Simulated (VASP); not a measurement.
# SnSeS (P3m1) in VASP: single point with LDA

Aim: the single point of SnSeS with LDA.

All numbers are computed with VASP 6.6.1; they aren't measurements. Logs are shortened: lines on timing, memory, paths and dates and some standing lists are left out, and cuts for length are marked.

## (1) The cell of the first run

The structure is trigonal, space group P3m1 (No. 156). The conventional cell has a = 3.760 Å, b = 3.760 Å, c = 6.364 Å, α = 90.00°, β = 90.00°, γ = 120.00°. Within 3.4 Å of Sn (site symmetry 3m) lie 3 S at 2.61 Å and 3 Se at 2.69 Å. Within 3.5 Å of Se (site symmetry 3m) lie 3 Sn at 2.69 Å. Within 3.4 Å of S (site symmetry 3m) lie 3 Sn at 2.61 Å.

## (2) Single point, LDA

The input, INCAR:

```
  PREC = Accurate
  ENCUT = 500
  EDIFF = 1E-6
  ISMEAR = 0
  SIGMA = 0.1
  LREAL = False
  LASPH = True
  NELM = 120
  ALGO = Normal
  ISIF = 2
  LWAVE = False
  LCHARG = True
  LELF = True
  LVHAR = True
  NBANDS = 20
  GGA_COMPAT = False
```

The input, KPOINTS:

```
regular mesh
0
Gamma
  6 6 4
```

The input, POSCAR:

```
SnSeS
1.0
    3.7602027100      0.0000000000      0.0000000000
   -1.8801013550      3.2564310702      0.0000000000
    0.0000000000      0.0000000000      6.3640250100
Sn Se S
1 1 1
Direct
    0.3333333300      0.6666666700      0.0076460600
    0.0000000000      0.0000000000      0.7577104000
    0.6666666700      0.3333333300      0.2346445400
```

Potentials or basis: VASP PAW LDA potentials, release 64 (Sn_d, Se, S).

Started as:

```console
$ cat potpaw_LDA.64/Sn_d/POTCAR potpaw_LDA.64/Se/POTCAR potpaw_LDA.64/S/POTCAR > POTCAR
$ mpirun -np 1 vasp_std > vasp.out
```

OUTCAR:

```text
PREC = Accurate
   ENCUT = 500
   EDIFF = 1E-6
   ISMEAR = 0
   LREAL = False
   LASPH = True
   NELM = 120
   ISIF = 2

 ion  position               nearest neighbor table
   1  0.333  0.667  0.008-   3 2.61   3 2.61   3 2.61   2 2.69   2 2.69   2 2.69
   2  0.000  0.000  0.758-   1 2.69   1 2.69   1 2.69
   3  0.667  0.333  0.235-   1 2.61   1 2.61   1 2.61

  LATTYP: Found a hexagonal cell.
 ALAT       =     3.7602027100
 C/A-ratio  =     1.6924685983

  Lattice vectors:

 A1 = (   3.7602027100,   0.0000000000,   0.0000000000)
 A2 = (  -1.8801013550,   3.2564310702,   0.0000000000)
 A3 = (   0.0000000000,   0.0000000000,   6.3640250100)

Analysis of symmetry for initial positions (statically):
=====================================================================
 Subroutine PRICEL returns:
 Original cell was already a primitive cell.

 Routine SETGRP: Setting up the symmetry group for a
 hexagonal supercell.

 Subroutine GETGRP returns: Found  6 space group operations
 (whereof  6 operations were pure point group operations)
 out of a pool of 24 trial point group operations.

The static configuration has the point symmetry C_3v.

Analysis of symmetry for dynamics (positions and initial velocities):
=====================================================================
 Subroutine PRICEL returns:
 Original cell was already a primitive cell.

 Routine SETGRP: Setting up the symmetry group for a
 hexagonal supercell.

 Subroutine GETGRP returns: Found  6 space group operations
 (whereof  6 operations were pure point group operations)
 out of a pool of 24 trial point group operations.

The dynamic configuration has the point symmetry C_3v.

 Subroutine INISYM returns: Found  6 space group operations
 (whereof  6 operations are pure point group operations),
 and found     1 'primitive' translations

----------------------------------------------------------------------------------------

                                     Primitive cell

  volume of cell :      77.9265

  direct lattice vectors                    reciprocal lattice vectors
     3.760202710  0.000000000  0.000000000     0.265943109  0.153542326  0.000000000
    -1.880101355  3.256431070  0.000000000     0.000000000  0.307084651  0.000000000
     0.000000000  0.000000000  6.364025010     0.000000000  0.000000000  0.157133261

  length of vectors
     3.760202710  3.760202710  6.364025010     0.307084651  0.307084651  0.157133261

  position of ions in fractional coordinates (direct lattice)
     0.333333330  0.666666670  0.007646060
     0.000000000  0.000000000  0.757710400
     0.666666670  0.333333330  0.234644540

  ion indices of the primitive-cell ions
   primitive index   ion index
                 1           1
                 2           2
                 3           3

----------------------------------------------------------------------------------------

 KPOINTS: regular mesh

Automatic generation of k-mesh.
 Grid dimensions read from file:
 generate k-points for:    6    6    4

 Generating k-lattice:

  Cartesian coordinates                     Fractional coordinates (reciprocal lattice)
     0.044323852  0.025590388  0.000000000     0.166666667  0.000000000  0.000000000
     0.000000000  0.051180775  0.000000000     0.000000000  0.166666667  0.000000000
     0.000000000  0.000000000  0.039283315     0.000000000  0.000000000  0.250000000

  Length of vectors
     0.051180775  0.051180775  0.039283315

  Shift w.r.t. Gamma in fractional coordinates (k-lattice)
     0.000000000  0.000000000  0.000000000

 Subroutine IBZKPT returns following result:
 ===========================================

 Found     24 irreducible k-points:

 Following reciprocal coordinates:
            Coordinates               Weight
  0.000000  0.000000  0.000000      1.000000
  0.166667  0.000000  0.000000      6.000000
  0.333333  0.000000  0.000000      6.000000
  0.500000  0.000000  0.000000      3.000000
  0.166667  0.166667  0.000000      6.000000
  0.333333  0.166667  0.000000     12.000000
[... 16 lines left out ...]
  0.333333  0.166667  0.500000     12.000000
  0.333333  0.333333  0.500000      2.000000
   k-points           NKPTS =     24   k-points in BZ     NKDIM =     24   number of bands    NBANDS=     20
   number of dos      NEDOS =    301   number of ions     NIONS =      3
   total plane-waves  NPLWV =  37632
   dimension x,y,z NGX =    28 NGY =   28 NGZ =   48
   dimension x,y,z NGXF=    56 NGYF=   56 NGZF=   96
   ions per type =               1   1   1
   NGX,Y,Z   is equivalent  to a cutoff of  12.38, 12.38, 12.54 a.u.
   NGXF,Y,Z  is equivalent  to a cutoff of  24.76, 24.76, 25.08 a.u.
 SYSTEM =  unknown system
   PREC   = accura    normal or accurate (medium, high low for compatibility)
   ISTART =      0    job   : 0-new  1-cont  2-samecut
   ICHARG =      2    charge: 1-file 2-atom 10-const
   ISPIN  =      1    spin polarized calculation?
   LNONCOLLINEAR =      F non collinear calculations
   LSORBIT =      F    spin-orbit coupling
   LASPH  =      T    aspherical Exc in radial PAW
   ENCUT  =  500.0 eV  36.75 Ry    6.06 a.u.   6.86  6.86 11.60*2*pi/ulx,y,z
   NELM   =    120;   NELMIN=  2; NELMDL= -5     # of ELM steps
   EDIFF  = 0.1E-05   stopping-criterion for ELM
   LREAL  =      F    real-space projection
   EDIFFG = 0.1E-04   stopping-criterion for IOM
   NSW    =      0    number of steps for IOM
   IBRION =     -1    ionic relax: 0-MD 1-quasi-New 2-CG
   NFREE  =      0    steps in history (QN), initial steepest desc. (CG)
   ISIF   =      2    stress and relaxation
   ISYM   =      2    0-nonsym 1-usesym 2-fastsym
   POTIM  = 0.5000    time-step for ionic-motion
   TEBEG  =    0.0;   TEEND  =   0.0 temperature during run
   PSTRESS=    0.0 pullay stress
   NELECT =      26.0000    total number of electrons
   NUPDOWN=      -1.0000    fix difference up-down
   EMIN   =  10.00;   EMAX   =-10.00  energy-range for DOS
   EFERMI =   0.00;   METHOD = LEGACY
   ISMEAR =     0;   SIGMA  =   0.10  broadening in eV -4-tet -1-fermi 0-gaus
   EFERMI_NEDOS =   21; number of points for ismear=-14 and -15
   IALGO  =     38    algorithm
   IMIX   =      4    mixing-type and parameters
     AMIX     =   0.40;   BMIX     =  1.00
     AMIX_MAG =   1.60;   BMIX_MAG =  1.00
  volume/ion in A,a.u.               =      25.98       175.29
  Fermi-wavevector in a.u.,A,eV,Ry     =   1.135458  2.145704 17.541502  1.289264
  Thomas-Fermi vector in A             =   2.272162
   LORBIT       =      0    0 simple, 1 ext, 2 COOP (PROOUT), +10 PAW based schemes
   GGA     = CA    functional components
   LHFCALC =     F    Hartree Fock is set to
   AEXX    =    0.0000 exact exchange contribution
   IVDW    =     0    specifies the selected vdW correction
   LEPSILON=     F    determine dielectric tensor
   LRPA    =     F    only Hartree local field effects (RPA)
 non-spin polarized calculation
 Gauss-broadening in eV      SIGMA  =   0.10
  energy-cutoff  :      500.00
  volume of cell :       77.93
 maximum number of plane-waves:      1998
   NGX = 13   NGY = 13   NGZ = 23

 number of electron      26.0000002 magnetization

 Free energy of the ion-electron system (eV)
  ---------------------------------------------------
  ext. energy  EPLUGINS =         0.00000000
  ---------------------------------------------------
  free energy    TOTEN  =       -14.32731988 eV

  energy without entropy =      -14.32731988  energy(sigma->0) =      -14.32731988

 E-fermi :   3.9871     XC(G=0):  -9.4999

 val. band max:        3.5652462559   @ k =   0.0000   0.0000   0.5000
 cond. band min:       4.4242918705   @ k =   0.5000   0.0000   0.5000
 fundamental gap:      0.8590456146
 Fermi energy:         3.9870772581

 k-point     1 :       0.0000    0.0000    0.0000
  band No.  band energies     occupation
      1     -17.4837      2.00000
      2     -17.4837      2.00000
      3     -17.4452      2.00000
      4     -17.4265      2.00000
      5     -17.4265      2.00000
      6     -10.1327      2.00000
[... 12 lines left out ...]
     19      12.6572      0.00000
     20      12.6576      0.00000

 k-point     2 :       0.1667    0.0000    0.0000
  band No.  band energies     occupation
      1     -17.4977      2.00000
      2     -17.4733      2.00000
      3     -17.4382      2.00000
      4     -17.4312      2.00000
      5     -17.4241      2.00000
      6      -9.8494      2.00000
[... 12 lines left out ...]
     19      12.1155      0.00000
     20      12.5871      0.00000

 k-point     3 :       0.3333    0.0000    0.0000
  band No.  band energies     occupation
      1     -17.5294      2.00000
      2     -17.4617      2.00000
      3     -17.4483      2.00000
      4     -17.4124      2.00000
      5     -17.4100      2.00000
      6      -9.0888      2.00000
[... 12 lines left out ...]
     19      12.3102      0.00000
     20      12.9094      0.00000

 k-point     4 :       0.5000    0.0000    0.0000
  band No.  band energies     occupation
      1     -17.5460      2.00000
      2     -17.4601      2.00000
      3     -17.4540      2.00000
      4     -17.4017      2.00000
      5     -17.3986      2.00000
      6      -8.4216      2.00000
[... 12 lines left out ...]
     19      12.9064      0.00000
     20      13.6267      0.00000

 k-point     5 :       0.1667    0.1667    0.0000
  band No.  band energies     occupation
      1     -17.5136      2.00000
      2     -17.4707      2.00000
      3     -17.4389      2.00000
      4     -17.4293      2.00000
      5     -17.4102      2.00000
      6      -9.3211      2.00000
[... 12 lines left out ...]
     19      10.9118      0.00000
     20      13.0782      0.00000
[... 353 lines left out ...]
      6      -8.3694      2.00000
[... 12 lines left out ...]
     19      13.3486      0.00000
     20      13.7594      0.00000

 k-point    22 :       0.1667    0.1667    0.5000
  band No.  band energies     occupation
      1     -17.5137      2.00000
      2     -17.4708      2.00000
      3     -17.4390      2.00000
      4     -17.4292      2.00000
      5     -17.4102      2.00000
      6      -9.2344      2.00000
[... 12 lines left out ...]
     19      11.7552      0.00000
     20      12.5921      0.00000

 k-point    23 :       0.3333    0.1667    0.5000
  band No.  band energies     occupation
      1     -17.5294      2.00000
      2     -17.4734      2.00000
      3     -17.4437      2.00000
      4     -17.4140      2.00000
      5     -17.4007      2.00000
      6      -8.4440      2.00000
[... 12 lines left out ...]
     19      12.1254      0.00000
     20      12.9560      0.00000

 k-point    24 :       0.3333    0.3333    0.5000
  band No.  band energies     occupation
      1     -17.5042      2.00000
      2     -17.5026      2.00000
      3     -17.4243      2.00000
      4     -17.4236      2.00000
      5     -17.4065      2.00000
      6      -8.0138      2.00000
[... 12 lines left out ...]
     19      12.3633      0.00000
     20      12.7219      0.00000

------------------------ aborting loop because EDIFF is reached ----------------------------------------

  FORCE on cell =-STRESS in cart. coord.  units (eV):
  Direction    XX          YY          ZZ          XY          YZ          ZX
  --------------------------------------------------------------------------------------
  -------------------------------------------------------------------------------------
  Total       -1.1634819     -1.1634819     -0.8697288     -0.0000000      0.0000000      0.0000000
  in kB      -23.9213231    -23.9213231    -17.8817251     -0.0000000      0.0000000      0.0000000
  external PRESSURE =     -21.9081238 kB  Pullay stress =       0.0000000 kB

 VOLUME and BASIS-vectors are now :
 -----------------------------------------------------------------------------
  energy-cutoff  :      500.00
  volume of cell :       77.93
      direct lattice vectors                 reciprocal lattice vectors
     3.760202710  0.000000000  0.000000000     0.265943109  0.153542326  0.000000000
    -1.880101355  3.256431070  0.000000000     0.000000000  0.307084651  0.000000000
     0.000000000  0.000000000  6.364025010     0.000000000  0.000000000  0.157133261

 POSITION                                       TOTAL-FORCE (eV/Angst)
 -----------------------------------------------------------------------------------
     -0.00000      2.17095      0.04866         0.000000     -0.000000     -0.011084
      0.00000      0.00000      4.82209        -0.000000     -0.000000      0.068991
      1.88010      1.08548      1.49328        -0.000000      0.000000     -0.057907
 -----------------------------------------------------------------------------------
    total drift:                               -0.000001      0.000001      0.000208

  FREE ENERGIE OF THE ION-ELECTRON SYSTEM (eV)
  ---------------------------------------------------
  free  energy   TOTEN  =       -14.3273198849 eV

  energy  without entropy=      -14.3273198849  energy(sigma->0) =      -14.32731988
```

Run time: 46 s. Hardware: 1 thread of AMD EPYC 7R43 (Zen 3), shared host; peak memory 0.14 GiB.

Results:

* Free energy: -14.3273 eV
* Pressure: -2.2 GPa
* Largest force: 0.069 eV/Å
* Band gap on the k mesh: 0.86 eV (least direct gap 1.21 eV)

Forces on the atoms (eV/Å):
```
Sn   0.000  0.000 -0.011
Se   0.000  0.000  0.069
S    0.000  0.000 -0.058
```

Caveat: spin-orbit coupling is left out, which moves the levels of the heavy elements.
